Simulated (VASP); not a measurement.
This VASP 6.6.1 run on AlCo needs a look.

Contents of INCAR:

```
ADDGRID  = False        
ALGO     = Normal         # electronic algorithm
DIPOL    = 0.5 0.5 0.500
EDIFF    = 1E-6           # SCF threshold, eV
ENCUT    = 350            # plane-wave cutoff, eV
GGA      = PS             # functional
GGA_COMPAT= False        
IDIPOL   = 3            
ISIF     = 0              # what is computed and relaxed
ISMEAR   = -5             # smearing method
ISPIN    = 2              # spin polarisation
LASPH    = True           # aspherical terms in the spheres
LCHARG   = False          # write CHGCAR
LDIPOL   = True         
LMAXMIX  = 4              # l up to which the mixer works
LORBIT   = 11             # projections on sites
LREAL    = False          # projectors in reciprocal space
LWAVE    = False          # write WAVECAR
MAGMOM   = 2 2 2 2 0 0 0 0 # initial moments
NBANDS   = 45             # bands
NELM     = 81             # most SCF steps
NELMDL   = -8           
PREC     = Accurate       # precision mode
SIGMA    = 0.1            # smearing width, eV
```

KPOINTS

```
Automatic mesh
0
Gamma
  1 1 1
  0 0 0
```

POSCAR

```
AlCo
1.0
    2.8194032100      0.0000000000      0.0000000000
    0.0000000000      2.8194032100      0.0000000000
    0.0000000000      0.0000000000     24.8679112350
Co Al
4 4
Direct
    0.5000000000      0.5000000000      0.3015934800
    0.5000000000      0.5000000000      0.4149686400
    0.5000000000      0.5000000000      0.5283437900
    0.5000000000      0.5000000000      0.6417189400
    0.0000000000      0.0000000000      0.3582810600
    0.0000000000      0.0000000000      0.4716562100
    0.0000000000      0.0000000000      0.5850313600
    0.0000000000      0.0000000000      0.7000150100
```

Potentials or basis: VASP PAW PBE potentials, release 64 (Co, Al).

Launch:

```bash
$ cat potpaw_PBE.64/Co/POTCAR potpaw_PBE.64/Al/POTCAR > POTCAR
$ mpirun -np 2 vasp_std > vasp.out
```

OUTCAR:

```text
EDIFF = 1E-6
   ENCUT = 350
   GGA = PS
   ISIF = 0
   ISMEAR = -5
   ISPIN = 2
   LASPH = True
   LORBIT = 11
   LREAL = False
   NELM = 81
   NELMDL = -8
   PREC = Accurate

|       ---->  I REFUSE TO CONTINUE WITH THIS SICK JOB ... BYE!!! <----       |
|                                                                             |
 -----------------------------------------------------------------------------
```

On the terminal:

```text
POSCAR found type information on POSCAR CoAl
 POSCAR found :  2 types and       8 ions
 scaLAPACK will be used
[... 24 lines left out ...]

1
1
```

Q: How did it end, and where is the flaw?

A: The input was rejected before any iteration. The input holds a flaw that was put in on purpose: tetrahedra on too few k points (ISMEAR = -5; KPAR = left out; k = 1 × 1 × 1).
